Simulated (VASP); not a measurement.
# SiGe2 (P3m1) in VASP: single point with r2SCAN

Aim: the single point of SiGe2 with r2SCAN.

Everything below comes from runs of VASP 6.6.1. Logs are shortened: lines on timing, memory, paths and dates and some standing lists are left out, and cuts for length are marked.

**1. The cell of the first run**

The structure is trigonal, space group P3m1 (No. 156). Conventional cell: a = 3.954 Å, b = 3.954 Å, c = 9.658 Å, α = 90.00°, β = 90.00°, γ = 120.00°. Si (site symmetry 3m) has 4 Ge at 2.39 to 2.41 Å within 3.2 Å. Si (site symmetry 3m) has 4 Ge at 2.40 to 2.41 Å within 3.2 Å. Within 3.2 Å of Ge (site symmetry 3m) lie 4 Ge at 2.43 to 2.45 Å. Within 3.2 Å of Ge (site symmetry 3m) lie 4 Si at 2.40 to 2.41 Å. Within 3.2 Å of Ge (site symmetry 3m) lie 3 Si at 2.41 Å and 1 Ge at 2.45 Å. Ge (site symmetry 3m) has 1 Si at 2.39 Å and 3 Ge at 2.43 Å within 3.2 Å.

**2. Single point, r2SCAN**

The input, POSCAR:

```
SiGe2
1.0
    3.9538420109      0.0000000000      0.0000000000
   -1.9769210054      3.4241276240      0.0000000000
    0.0000000000      0.0000000000      9.6583490702
Si Ge
2 4
Direct
    0.0000000000      0.0000000000     -0.0017084882
    0.6666666667      0.3333333333      0.6681121495
    0.3333333333      0.6666666667      0.3332235851
    0.6666666667      0.3333333333      0.9168840578
    0.3333333333      0.6666666667      0.5872658529
    0.0000000000      0.0000000000      0.2462228430
```

The input, INCAR.step1:

```
SYSTEM = SiGe2
PREC = Accurate
ENCUT = 520
ISMEAR = 0
SIGMA = 0.01
LREAL = .False.
LASPH = .True.
NELM = 100
NBANDS = 41
GGA = PE
ALGO = Normal
EDIFF = 1E-4
LWAVE = .True.
LCHARG = .False.
```

The input, INCAR.step2:

```
SYSTEM = SiGe2
PREC = Accurate
ENCUT = 520
EDIFF = 1E-6
ISMEAR = 0
SIGMA = 0.01
LREAL = .False.
LASPH = .True.
NELM = 100
ALGO = Normal
ISIF = 2
LWAVE = .False.
LCHARG = .True.
METAGGA = R2SCAN
LMIXTAU = .True.
LELF = .True.
LVHAR = .True.
NBANDS = 41
ISTART = 1
```

The input, KPOINTS:

```
Automatic mesh
0
Gamma
  12 12 4
  0 0 0
```

Potentials or basis: VASP PAW PBE potentials, release 64 (Si, Ge_d).

Command:

```sh
> cat potpaw_PBE.64/Si/POTCAR potpaw_PBE.64/Ge_d/POTCAR > POTCAR
> cp INCAR.step1 INCAR
> mpirun -np 1 vasp_std > vasp.out
> cp INCAR.step2 INCAR
> mpirun -np 1 vasp_std > vasp.out
```

OUTCAR:

```text
SYSTEM = SiGe2
   PREC = Accurate
   ENCUT = 520
   EDIFF = 1E-6
   ISMEAR = 0
   LREAL = .False.
   LASPH = .True.
   NELM = 100
   ISIF = 2
   METAGGA = R2SCAN
   ISTART = 1

 ion  position               nearest neighbor table
   1  0.000  0.000  0.998-   6 2.39   4 2.41   4 2.41   4 2.41
   2  0.667  0.333  0.668-   4 2.40   5 2.41   5 2.41   5 2.41
   3  0.333  0.667  0.333-   6 2.43   6 2.43   6 2.43   5 2.45
   4  0.667  0.333  0.917-   2 2.40   1 2.41   1 2.41   1 2.41
   5  0.333  0.667  0.587-   2 2.41   2 2.41   2 2.41   3 2.45
   6  0.000  0.000  0.246-   1 2.39   3 2.43   3 2.43   3 2.43

  LATTYP: Found a hexagonal cell.
 ALAT       =     3.9538420109
 C/A-ratio  =     2.4427756707

  Lattice vectors:

 A1 = (   3.9538420109,   0.0000000000,   0.0000000000)
 A2 = (  -1.9769210054,   3.4241276240,   0.0000000000)
 A3 = (   0.0000000000,   0.0000000000,   9.6583490702)

Analysis of symmetry for initial positions (statically):
=====================================================================
 Subroutine PRICEL returns:
 Original cell was already a primitive cell.

 Routine SETGRP: Setting up the symmetry group for a
 hexagonal supercell.

 Subroutine GETGRP returns: Found  6 space group operations
 (whereof  6 operations were pure point group operations)
 out of a pool of 24 trial point group operations.

The static configuration has the point symmetry C_3v.

Analysis of symmetry for dynamics (positions and initial velocities):
=====================================================================
 Subroutine PRICEL returns:
 Original cell was already a primitive cell.

 Routine SETGRP: Setting up the symmetry group for a
 hexagonal supercell.

 Subroutine GETGRP returns: Found  6 space group operations
 (whereof  6 operations were pure point group operations)
 out of a pool of 24 trial point group operations.

The dynamic configuration has the point symmetry C_3v.

 Subroutine INISYM returns: Found  6 space group operations
 (whereof  6 operations are pure point group operations),
 and found     1 'primitive' translations

----------------------------------------------------------------------------------------

                                     Primitive cell

  volume of cell :     130.7592

  direct lattice vectors                    reciprocal lattice vectors
     3.953842011  0.000000000  0.000000000     0.252918553  0.146022595  0.000000000
    -1.976921005  3.424127624  0.000000000     0.000000000  0.292045189  0.000000000
     0.000000000  0.000000000  9.658349070     0.000000000  0.000000000  0.103537364

  length of vectors
     3.953842011  3.953842011  9.658349070     0.292045189  0.292045189  0.103537364

  position of ions in fractional coordinates (direct lattice)
     0.000000000  0.000000000  0.998291512
     0.666666667  0.333333333  0.668112149
     0.333333333  0.666666667  0.333223585
     0.666666667  0.333333333  0.916884058
     0.333333333  0.666666667  0.587265853
     0.000000000  0.000000000  0.246222843

  ion indices of the primitive-cell ions
   primitive index   ion index
                 1           1
                 2           2
                 3           3
                 4           4
                 5           5
                 6           6

----------------------------------------------------------------------------------------

 KPOINTS: Automatic mesh

Automatic generation of k-mesh.
 Grid dimensions read from file:
 generate k-points for:   12   12    4

 Generating k-lattice:

  Cartesian coordinates                     Fractional coordinates (reciprocal lattice)
     0.021076546  0.012168550  0.000000000     0.083333333 -0.000000000  0.000000000
     0.000000000  0.024337099  0.000000000     0.000000000  0.083333333  0.000000000
     0.000000000  0.000000000  0.025884341     0.000000000  0.000000000  0.250000000

  Length of vectors
     0.024337099  0.024337099  0.025884341

  Shift w.r.t. Gamma in fractional coordinates (k-lattice)
     0.000000000  0.000000000  0.000000000

 Subroutine IBZKPT returns following result:
 ===========================================

 Found     69 irreducible k-points:

 Following reciprocal coordinates:
            Coordinates               Weight
  0.000000  0.000000  0.000000      1.000000
  0.083333  0.000000  0.000000      6.000000
  0.166667  0.000000  0.000000      6.000000
  0.250000  0.000000  0.000000      6.000000
  0.333333  0.000000  0.000000      6.000000
  0.416667  0.000000  0.000000      6.000000
[... 16 lines left out ...]
  0.166667  0.000000  0.250000      6.000000
  0.000000  0.166667  0.250000      6.000000
 [... further k-points ...]
   k-points           NKPTS =     69   k-points in BZ     NKDIM =     69   number of bands    NBANDS=     41
   number of dos      NEDOS =    301   number of ions     NIONS =      6
   total plane-waves  NPLWV =  64800
   dimension x,y,z NGX =    30 NGY =   30 NGZ =   72
   dimension x,y,z NGXF=    60 NGYF=   60 NGZF=  144
   ions per type =               2   4
   NGX,Y,Z   is equivalent  to a cutoff of  12.61, 12.61, 12.39 a.u.
   NGXF,Y,Z  is equivalent  to a cutoff of  25.23, 25.23, 24.79 a.u.
 SYSTEM =  SiGe2
   PREC   = accura    normal or accurate (medium, high low for compatibility)
   ISTART =      1    job   : 0-new  1-cont  2-samecut
   ICHARG =      0    charge: 1-file 2-atom 10-const
   ISPIN  =      1    spin polarized calculation?
   LNONCOLLINEAR =      F non collinear calculations
   LSORBIT =      F    spin-orbit coupling
   LASPH  =      T    aspherical Exc in radial PAW
   ENCUT  =  520.0 eV  38.22 Ry    6.18 a.u.   7.35  7.35 17.96*2*pi/ulx,y,z
   NELM   =    100;   NELMIN=  2; NELMDL=  0     # of ELM steps
   EDIFF  = 0.1E-05   stopping-criterion for ELM
   LREAL  =      F    real-space projection
   EDIFFG = 0.1E-04   stopping-criterion for IOM
   NSW    =      0    number of steps for IOM
   IBRION =     -1    ionic relax: 0-MD 1-quasi-New 2-CG
   NFREE  =      0    steps in history (QN), initial steepest desc. (CG)
   ISIF   =      2    stress and relaxation
   ISYM   =      2    0-nonsym 1-usesym 2-fastsym
   POTIM  = 0.5000    time-step for ionic-motion
   TEBEG  =    0.0;   TEEND  =   0.0 temperature during run
   PSTRESS=    0.0 pullay stress
   NELECT =      64.0000    total number of electrons
   NUPDOWN=      -1.0000    fix difference up-down
   EMIN   =  10.00;   EMAX   =-10.00  energy-range for DOS
   EFERMI =   0.00;   METHOD = LEGACY
   ISMEAR =     0;   SIGMA  =   0.01  broadening in eV -4-tet -1-fermi 0-gaus
   EFERMI_NEDOS =   21; number of points for ismear=-14 and -15
   IALGO  =     38    algorithm
   IMIX   =      4    mixing-type and parameters
     AMIX     =   0.40;   BMIX     =  1.00
     AMIX_MAG =   1.60;   BMIX_MAG =  1.00
  volume/ion in A,a.u.               =      21.79       147.07
  Fermi-wavevector in a.u.,A,eV,Ry     =   1.290162  2.438052 22.647127  1.664517
  Thomas-Fermi vector in A             =   2.422010
   LORBIT       =      0    0 simple, 1 ext, 2 COOP (PROOUT), +10 PAW based schemes
   METAGGA = R2SCAN    functional components
   LHFCALC =     F    Hartree Fock is set to
   AEXX    =    0.0000 exact exchange contribution
   IVDW    =     0    specifies the selected vdW correction
   LEPSILON=     F    determine dielectric tensor
   LRPA    =     F    only Hartree local field effects (RPA)
 non-spin polarized calculation
 Gauss-broadening in eV      SIGMA  =   0.01
  energy-cutoff  :      520.00
  volume of cell :      130.76
 maximum number of plane-waves:      3558
 NGX is ok and might be reduce to    30
   NGX = 15   NGY = 15   NGZ = 35

 number of electron      64.0000040 magnetization

 Free energy of the ion-electron system (eV)
  ---------------------------------------------------
  ext. energy  EPLUGINS =         0.00000000
  ---------------------------------------------------
  free energy    TOTEN  =       -72.95820750 eV

  energy without entropy =      -72.95820750  energy(sigma->0) =      -72.95820750

 E-fermi :   5.2328     XC(G=0): -10.5223

 val. band max:        5.0982303504   @ k =   0.0000   0.0000   0.0000
 cond. band min:       5.8665110759   @ k =   0.0000   0.4167   0.2500
 fundamental gap:      0.7682807255
 Fermi energy:         5.2327989588

 k-point     1 :       0.0000    0.0000    0.0000
  band No.  band energies     occupation
      1     -20.2193      2.00000
      2     -20.2193      2.00000
      3     -20.2023      2.00000
      4     -20.1428      2.00000
      5     -20.1428      2.00000
      6     -20.0679      2.00000
[... 33 lines left out ...]
     40       8.8064      0.00000
     41       9.2147      0.00000

 k-point     2 :       0.0833    0.0000    0.0000
  band No.  band energies     occupation
      1     -20.2227      2.00000
      2     -20.2212      2.00000
      3     -20.1994      2.00000
      4     -20.1396      2.00000
      5     -20.1388      2.00000
      6     -20.0679      2.00000
[... 33 lines left out ...]
     40       8.9444      0.00000
     41       9.2413      0.00000

 k-point     3 :       0.1667    0.0000    0.0000
  band No.  band energies     occupation
      1     -20.2276      2.00000
      2     -20.2254      2.00000
      3     -20.1952      2.00000
      4     -20.1321      2.00000
      5     -20.1292      2.00000
      6     -20.0678      2.00000
[... 33 lines left out ...]
     40       9.4872      0.00000
     41       9.6678      0.00000

 k-point     4 :       0.2500    0.0000    0.0000
  band No.  band energies     occupation
      1     -20.2299      2.00000
      2     -20.2293      2.00000
      3     -20.1918      2.00000
      4     -20.1260      2.00000
      5     -20.1186      2.00000
      6     -20.0679      2.00000
[... 825 lines left out ...]
     40       9.0464      0.00000
     41       9.1179      0.00000

 k-point    23 :       0.1667    0.0000    0.2500
  band No.  band energies     occupation
      1     -20.2276      2.00000
      2     -20.2254      2.00000
      3     -20.1952      2.00000
      4     -20.1321      2.00000
      5     -20.1292      2.00000
      6     -20.0678      2.00000
[... 33 lines left out ...]
     40       9.4780      0.00000
     41       9.6986      0.00000

 k-point    24 :       0.0000    0.1667    0.2500
  band No.  band energies     occupation
      1     -20.2276      2.00000
      2     -20.2254      2.00000
      3     -20.1952      2.00000
      4     -20.1321      2.00000
      5     -20.1292      2.00000
      6     -20.0678      2.00000
[... 33 lines left out ...]
     40       9.7591      0.00000
     41      10.0198      0.00000

 [... further k-points ...]

------------------------ aborting loop because EDIFF is reached ----------------------------------------

  FORCE on cell =-STRESS in cart. coord.  units (eV):
  Direction    XX          YY          ZZ          XY          YZ          ZX
  --------------------------------------------------------------------------------------
  -------------------------------------------------------------------------------------
  Total       -0.0878637     -0.0878637      0.2342097     -0.0000000      0.0000000     -0.0000000
  in kB       -1.0765845     -1.0765845      2.8697449     -0.0000000      0.0000000     -0.0000000
  external PRESSURE =       0.2388586 kB  Pullay stress =       0.0000000 kB

 VOLUME and BASIS-vectors are now :
 -----------------------------------------------------------------------------
  energy-cutoff  :      520.00
  volume of cell :      130.76
      direct lattice vectors                 reciprocal lattice vectors
     3.953842011  0.000000000  0.000000000     0.252918553  0.146022595  0.000000000
    -1.976921005  3.424127624  0.000000000     0.000000000  0.292045189  0.000000000
     0.000000000  0.000000000  9.658349070     0.000000000  0.000000000  0.103537364

 POSITION                                       TOTAL-FORCE (eV/Angst)
 -----------------------------------------------------------------------------------
      0.00000      0.00000      9.64185        -0.000000      0.000000      0.000099
      1.97692      1.14138      6.45286        -0.000000      0.000000     -0.002602
     -0.00000      2.28275      3.21839        -0.000000     -0.000000      0.011747
      1.97692      1.14138      8.85559         0.000000      0.000000     -0.012189
     -0.00000      2.28275      5.67202         0.000000     -0.000000      0.007921
      0.00000      0.00000      2.37811        -0.000000      0.000000     -0.004977
 -----------------------------------------------------------------------------------
    total drift:                               -0.000011      0.000006      0.018413

  FREE ENERGIE OF THE ION-ELECTRON SYSTEM (eV)
  ---------------------------------------------------
  free  energy   TOTEN  =       -72.9582075029 eV

  energy  without entropy=      -72.9582075029  energy(sigma->0) =      -72.95820750
```

It took 16 min on 1 thread of AMD EPYC 9R14 (Zen 4), shared host; peak memory 0.41 GiB.

Results:

| Quantity | Value |
| --- | --- |
| Free energy | -72.9582 eV |
| Pressure | 0.0 GPa |
| Largest force | 0.012 eV/Å |
| Band gap on the k mesh | 0.77 eV (least direct gap 1.02 eV) |

Forces on the atoms (eV/Å):
```
Si   0.000  0.000  0.000
Si   0.000  0.000 -0.003
Ge   0.000  0.000  0.012
Ge   0.000  0.000 -0.012
Ge   0.000  0.000  0.008
Ge   0.000  0.000 -0.005
```

Levels at points of the mesh, in eV from the valence-band top:
| k point | band 28 | band 29 | band 30 | band 31 | band 32 | band 33 | band 34 | band 35 | band 36 | band 37 |
| --- | --- | --- | --- | --- | --- | --- | --- | --- | --- | --- |
| (0.00, 0.00, 0.00) | -1.13 | -1.13 | -0.02 | 0.00 | 0.00 | 1.02 | 1.10 | 1.59 | 2.66 | 2.66 |
| (0.50, 0.00, 0.00) | -3.19 | -3.18 | -3.05 | -2.11 | -1.96 | 0.84 | 1.05 | 1.98 | 2.15 | 4.12 |
| (0.00, 0.00, 0.50) | -1.49 | -0.68 | -0.68 | -0.41 | -0.41 | 0.87 | 1.70 | 1.73 | 3.27 | 3.27 |
| (0.50, 0.00, 0.50) | -3.87 | -2.96 | -2.79 | -1.43 | -1.43 | 0.90 | 1.12 | 1.40 | 2.96 | 3.07 |

Caveat: the PAW data sets were made with another functional, which shifts forces and pressure a little. A k mesh can miss the band edges.
